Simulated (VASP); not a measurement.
# SiC (flat sheet) in VASP: further runs

SiC (flat sheet) is run at these levels: PBE; tasks: single point.

Everything below comes from runs of VASP 6.6.1. Logs are shortened: lines on timing, memory, paths and dates and some standing lists are left out, and cuts for length are marked.

**1. The cell of the first run**

The cell holds a slab with vacuum, 2 atoms: a = 3.097 Å, b = 3.097 Å, c = 23.800 Å, α = 90.00°, β = 90.00°, γ = 120.00°.

**2. Single point, PBE**

INCAR

```
PREC = Accurate ; ENCUT = 520
EDIFF = 1E-6 ; ISMEAR = 0
SIGMA = 0.02 ; LREAL = F
LASPH = T ; NELM = 60
ALGO = Normal ; ISIF = 2
LWAVE = F ; LCHARG = F
LDIPOL = T ; IDIPOL = 3
DIPOL = 0.5 0.5 0.378 ; GGA = PE
NBANDS = 11
```

KPOINTS

```
regular mesh
0
Gamma
  12 12 1
```

POSCAR

```
SiC
1.0
    3.0965990390     -0.0000002936      0.0000000000
   -1.5482992652      2.6817335799      0.0000000000
    0.0000000000      0.0000000000     23.8000000000
Si C
1 1
Direct
    0.3333333333      0.6666666667      0.3781512605
    0.6666666667      0.3333333333      0.3781512605
```

Potentials or basis: VASP PAW PBE potentials, release 64 (Si, C).

Started as:

```sh
$ cat potpaw_PBE.64/Si/POTCAR potpaw_PBE.64/C/POTCAR > POTCAR
$ mpirun -np 1 vasp_std > vasp.out
```

OUTCAR:

```text
PREC = Accurate
   ENCUT = 520
   EDIFF = 1E-6
   ISMEAR = 0
   LREAL = F
   LASPH = T
   NELM = 60
   ISIF = 2
   GGA = PE

 ion  position               nearest neighbor table
   1  0.333  0.667  0.378-   2 1.79   2 1.79   2 1.79
   2  0.667  0.333  0.378-   1 1.79   1 1.79   1 1.79

  LATTYP: Found a hexagonal cell.
 ALAT       =     3.0965990390
 C/A-ratio  =     7.6858513809

  Lattice vectors:

 A1 = (   3.0965990390,  -0.0000002936,   0.0000000000)
 A2 = (  -1.5482992652,   2.6817335799,   0.0000000000)
 A3 = (   0.0000000000,   0.0000000000,  23.8000000000)

Analysis of symmetry for initial positions (statically):
=====================================================================
 Subroutine PRICEL returns:
 Original cell was already a primitive cell.

 Routine SETGRP: Setting up the symmetry group for a
 hexagonal supercell.

 Subroutine GETGRP returns: Found 12 space group operations
 (whereof  6 operations were pure point group operations)
 out of a pool of 24 trial point group operations.

The static configuration has the point symmetry C_3v.
 The point group associated with its full space group is D_3h.

Analysis of symmetry for dynamics (positions and initial velocities):
=====================================================================
 Subroutine PRICEL returns:
 Original cell was already a primitive cell.

 Routine SETGRP: Setting up the symmetry group for a
 hexagonal supercell.

 Subroutine GETGRP returns: Found 12 space group operations
 (whereof  6 operations were pure point group operations)
 out of a pool of 24 trial point group operations.

The dynamic configuration has the point symmetry C_3v.
 The point group associated with its full space group is D_3h.

 Subroutine INISYM returns: Found 12 space group operations
 (whereof  6 operations are pure point group operations),
 and found     1 'primitive' translations

----------------------------------------------------------------------------------------

                                     Primitive cell

  volume of cell :     197.6412

  direct lattice vectors                    reciprocal lattice vectors
     3.096599039 -0.000000294  0.000000000     0.322934950  0.186446539  0.000000000
    -1.548299265  2.681733580  0.000000000     0.000000035  0.372893140  0.000000000
     0.000000000  0.000000000 23.800000000     0.000000000  0.000000000  0.042016807

  length of vectors
     3.096599039  3.096599039 23.800000000     0.372893140  0.372893140  0.042016807

  position of ions in fractional coordinates (direct lattice)
     0.333333333  0.666666667  0.378151260
     0.666666667  0.333333333  0.378151260

  ion indices of the primitive-cell ions
   primitive index   ion index
                 1           1
                 2           2

----------------------------------------------------------------------------------------

 KPOINTS: regular mesh

Automatic generation of k-mesh.
 Grid dimensions read from file:
 generate k-points for:   12   12    1

 Generating k-lattice:

  Cartesian coordinates                     Fractional coordinates (reciprocal lattice)
     0.026911246  0.015537212  0.000000000     0.083333333 -0.000000000  0.000000000
     0.000000003  0.031074428  0.000000000     0.000000000  0.083333333  0.000000000
     0.000000000  0.000000000  0.042016807     0.000000000  0.000000000  1.000000000

  Length of vectors
     0.031074428  0.031074428  0.042016807

  Shift w.r.t. Gamma in fractional coordinates (k-lattice)
     0.000000000  0.000000000  0.000000000

 Subroutine IBZKPT returns following result:
 ===========================================

 Found     19 irreducible k-points:

 Following reciprocal coordinates:
            Coordinates               Weight
  0.000000  0.000000  0.000000      1.000000
  0.083333  0.000000  0.000000      6.000000
  0.166667  0.000000  0.000000      6.000000
  0.250000  0.000000  0.000000      6.000000
  0.333333  0.000000  0.000000      6.000000
  0.416667  0.000000  0.000000      6.000000
[... 11 lines left out ...]
  0.333333  0.250000  0.000000     12.000000
  0.333333  0.333333  0.000000      2.000000
   k-points           NKPTS =     19   k-points in BZ     NKDIM =     19   number of bands    NBANDS=     11
   number of dos      NEDOS =    301   number of ions     NIONS =      2
   total plane-waves  NPLWV = 103680
   dimension x,y,z NGX =    24 NGY =   24 NGZ =  180
   dimension x,y,z NGXF=    48 NGYF=   48 NGZF=  360
   ions per type =               1   1
   NGX,Y,Z   is equivalent  to a cutoff of  12.88, 12.88, 12.57 a.u.
   NGXF,Y,Z  is equivalent  to a cutoff of  25.77, 25.77, 25.15 a.u.
 SYSTEM =  unknown system
   PREC   = accura    normal or accurate (medium, high low for compatibility)
   ISTART =      0    job   : 0-new  1-cont  2-samecut
   ICHARG =      2    charge: 1-file 2-atom 10-const
   ISPIN  =      1    spin polarized calculation?
   LNONCOLLINEAR =      F non collinear calculations
   LSORBIT =      F    spin-orbit coupling
   LASPH  =      T    aspherical Exc in radial PAW
   ENCUT  =  520.0 eV  38.22 Ry    6.18 a.u.   5.76  5.76 44.25*2*pi/ulx,y,z
   NELM   =     60;   NELMIN=  2; NELMDL= -5     # of ELM steps
   EDIFF  = 0.1E-05   stopping-criterion for ELM
   LREAL  =      F    real-space projection
   EDIFFG = 0.1E-04   stopping-criterion for IOM
   NSW    =      0    number of steps for IOM
   IBRION =     -1    ionic relax: 0-MD 1-quasi-New 2-CG
   NFREE  =      0    steps in history (QN), initial steepest desc. (CG)
   ISIF   =      2    stress and relaxation
   ISYM   =      2    0-nonsym 1-usesym 2-fastsym
   POTIM  = 0.5000    time-step for ionic-motion
   TEBEG  =    0.0;   TEEND  =   0.0 temperature during run
   PSTRESS=    0.0 pullay stress
   NELECT =       8.0000    total number of electrons
   NUPDOWN=      -1.0000    fix difference up-down
   EMIN   =  10.00;   EMAX   =-10.00  energy-range for DOS
   EFERMI =   0.00;   METHOD = LEGACY
   ISMEAR =     0;   SIGMA  =   0.02  broadening in eV -4-tet -1-fermi 0-gaus
   EFERMI_NEDOS =   21; number of points for ismear=-14 and -15
   IALGO  =     38    algorithm
   IMIX   =      4    mixing-type and parameters
     AMIX     =   0.40;   BMIX     =  1.00
     AMIX_MAG =   1.60;   BMIX_MAG =  1.00
  volume/ion in A,a.u.               =      98.82       666.87
  Fermi-wavevector in a.u.,A,eV,Ry     =   0.562098  1.062212  4.298823  0.315955
  Thomas-Fermi vector in A             =   1.598675
   LORBIT       =      0    0 simple, 1 ext, 2 COOP (PROOUT), +10 PAW based schemes
   GGA     = PE    functional components
   LHFCALC =     F    Hartree Fock is set to
   AEXX    =    0.0000 exact exchange contribution
   IVDW    =     0    specifies the selected vdW correction
   LEPSILON=     F    determine dielectric tensor
   LRPA    =     F    only Hartree local field effects (RPA)
 non-spin polarized calculation
 Gauss-broadening in eV      SIGMA  =   0.02
  energy-cutoff  :      520.00
  volume of cell :      197.64
 maximum number of plane-waves:      5351
 NGX is ok and might be reduce to    24
   NGX = 11   NGY = 11   NGZ = 89

 dipolmoment           0.000000      0.000000     -0.000000 electrons x Angstroem

 number of electron       8.0000000 magnetization

 dipolmoment           0.000000      0.000000      0.000001 electrons x Angstroem

 Free energy of the ion-electron system (eV)
  ---------------------------------------------------
  ext. energy  EPLUGINS =         0.00000000
  ---------------------------------------------------
  free energy    TOTEN  =       -14.05375668 eV

  energy without entropy =      -14.05375668  energy(sigma->0) =      -14.05375668

 E-fermi :  -3.4943     XC(G=0):  -1.8440

 val. band max:       -3.6434624642   @ k =   0.3333   0.3333   0.0000
 cond. band min:      -1.1075390260   @ k =   0.5000   0.0000   0.0000
 fundamental gap:      2.5359234382
 Fermi energy:        -3.4943390345

 k-point     1 :       0.0000    0.0000    0.0000
  band No.  band energies     occupation
      1     -17.3250      2.00000
      2      -7.4064      2.00000
      3      -4.9771      2.00000
      4      -4.9771      2.00000
      5      -0.5797      0.00000
      6       1.0723      0.00000
      7       1.3870      0.00000
      8       1.9464      0.00000
      9       2.0044      0.00000
     10       2.9901      0.00000
     11       3.4161      0.00000

 k-point     2 :       0.0833    0.0000    0.0000
  band No.  band energies     occupation
      1     -17.2109      2.00000
      2      -7.2868      2.00000
      3      -5.4780      2.00000
      4      -5.1124      2.00000
      5      -0.3898      0.00000
      6       1.2030      0.00000
      7       1.5358      0.00000
      8       2.1107      0.00000
      9       2.1393      0.00000
     10       3.1220      0.00000
     11       3.5110      0.00000

 k-point     3 :       0.1667    0.0000    0.0000
  band No.  band energies     occupation
      1     -16.8725      2.00000
      2      -6.9320      2.00000
      3      -6.6788      2.00000
      4      -5.4473      2.00000
      5       0.0491      0.00000
      6       1.5687      0.00000
      7       1.9535      0.00000
      8       2.3411      0.00000
      9       2.5187      0.00000
     10       3.0026      0.00000
     11       3.6051      0.00000
[... 197 lines left out ...]
 k-point    18 :       0.3333    0.2500    0.0000
  band No.  band energies     occupation
      1     -14.0198      2.00000
      2     -10.9103      2.00000
      3      -8.8094      2.00000
      4      -3.9112      2.00000
      5      -0.9168      0.00000
      6       3.0918      0.00000
      7       3.6719      0.00000
      8       4.7052      0.00000
      9       6.4104      0.00000
     10       6.5824      0.00000
     11       6.8561      0.00000

 k-point    19 :       0.3333    0.3333    0.0000
  band No.  band energies     occupation
      1     -13.7890      2.00000
      2     -10.9041      2.00000
      3      -9.2925      2.00000
      4      -3.6435      2.00000
      5      -1.0944      0.00000
      6       3.2663      0.00000
      7       3.5808      0.00000
      8       5.1565      0.00000
      9       6.8816      0.00000
     10       7.7878      0.00000
     11       7.9077      0.00000

------------------------ aborting loop because EDIFF is reached ----------------------------------------

 vacuum level on the upper side and lower side of the slab       (xc-potential included)        -0.009        -0.009

  FORCE on cell =-STRESS in cart. coord.  units (eV):
  Direction    XX          YY          ZZ          XY          YZ          ZX
  --------------------------------------------------------------------------------------
  -------------------------------------------------------------------------------------
  Total       -0.0163101     -0.0163101     -0.0056725     -0.0000000      0.0000000      0.0000000
  in kB       -0.1322178     -0.1322178     -0.0459840     -0.0000000      0.0000000      0.0000000
  external PRESSURE =      -0.1034732 kB  Pullay stress =       0.0000000 kB

 VOLUME and BASIS-vectors are now :
 -----------------------------------------------------------------------------
  energy-cutoff  :      520.00
  volume of cell :      197.64
      direct lattice vectors                 reciprocal lattice vectors
     3.096599039 -0.000000294  0.000000000     0.322934950  0.186446539  0.000000000
    -1.548299265  2.681733580  0.000000000     0.000000035  0.372893140  0.000000000
     0.000000000  0.000000000 23.800000000     0.000000000  0.000000000  0.042016807

 POSITION                                       TOTAL-FORCE (eV/Angst)
 -----------------------------------------------------------------------------------
      0.00000      1.78782      9.00000        -0.000000      0.000000     -0.000000
      1.54830      0.89391      9.00000         0.000000     -0.000000      0.000000
 -----------------------------------------------------------------------------------
    total drift:                                0.000000     -0.000000     -0.000004

  FREE ENERGIE OF THE ION-ELECTRON SYSTEM (eV)
  ---------------------------------------------------
  free  energy   TOTEN  =       -14.0537566845 eV

  energy  without entropy=      -14.0537566845  energy(sigma->0) =      -14.05375668

 vacuum level on the upper side and lower side of the slab         1.376         1.376
```

It took 50 s on 1 thread of Intel Xeon Platinum 8488C (Sapphire Rapids), shared host; peak memory 0.3 GiB.

Results:

* Free energy: -14.0538 eV
* Band gap on the k mesh: 2.54 eV, indirect (least direct gap 2.55 eV)

[end of part 1 of 2]
